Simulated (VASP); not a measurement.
# Rb2AlPdC6N6: single point with PBE

Crystal: Rb2AlPdC6N6.

```
Rb Al Pd C N
1.0
     0.00000    5.07050    5.07050
     5.07050    0.00000    5.07050
     5.07050    5.07050    0.00000
Rb Al Pd C N
2 1 1 6 6
Direct
  0.25000 0.25000 0.25000
  0.75000 0.75000 0.75000
  0.50000 0.50000 0.50000
  0.00000 0.00000 0.00000
  0.80889 0.19111 0.19111
  0.19111 0.80889 0.19111
  0.19111 0.19111 0.80889
  0.19111 0.80889 0.80889
  0.80889 0.19111 0.80889
  0.80889 0.80889 0.19111
  0.69352 0.30648 0.30648
  0.30648 0.69352 0.30648
  0.30648 0.30648 0.69352
  0.30648 0.69352 0.69352
  0.69352 0.30648 0.69352
  0.69352 0.69352 0.30648
```

```json
{"Program": "VASP 6.6.1", "Task": "single point", "Functional": "PBE", "Potentials or basis": "VASP PAW PBE potentials, release 64 (Rb_sv, Al, Pd, C, N)", "Cutoff": "600 eV", "k mesh": "4 × 4 × 4", "Occupations": "gaussian, width 0.1 eV", "Spin": "no spin polarisation"}
```

| Property | Result |
| --- | --- |
| Pressure | 12.7 GPa |
| Largest force | 2.379 eV/Å |
| Band gap on the k mesh | zero (an odd number of electrons rules out a gap without spin polarisation) |

Forces in eV/Å, atoms in the order of the input:
```
Rb   0.000  0.000  0.000
Rb   0.000  0.000  0.000
Al   0.000  0.000  0.000
Pd   0.000  0.000  0.000
C    1.604  0.000  0.000
C    0.000  1.604  0.000
C    0.000  0.000  1.604
C   -1.604  0.000  0.000
C    0.000 -1.604  0.000
C    0.000  0.000 -1.604
N    2.379  0.000  0.000
N    0.000  2.379  0.000
N    0.000  0.000  2.379
N   -2.379  0.000  0.000
N    0.000 -2.379  0.000
N    0.000  0.000 -2.379
```

Levels at points of the mesh, in eV from the Fermi level:
```
           k point  band 39  band 40  band 41  band 42  band 43  band 44  band 45  band 46
(0.00, 0.00, 0.00)    -6.44    -6.44    -6.44    -0.03    -0.03    -0.03     0.00     0.00
(0.50, 0.00, 0.00)    -6.10    -6.05    -6.05    -0.10     0.02     0.02     0.13     0.13
(0.50, 0.50, 0.00)    -6.22    -5.73    -5.73    -0.07     0.01     0.27     0.43     0.90
```

It took 5.6 min on 1 thread of Intel Xeon 8481C, on a shared host, peak memory 0.59 GiB.

Caveat: the cell stands under pressure; an odd number of electrons without spin polarisation forces a metal; a magnetic or distorted state may lie lower.
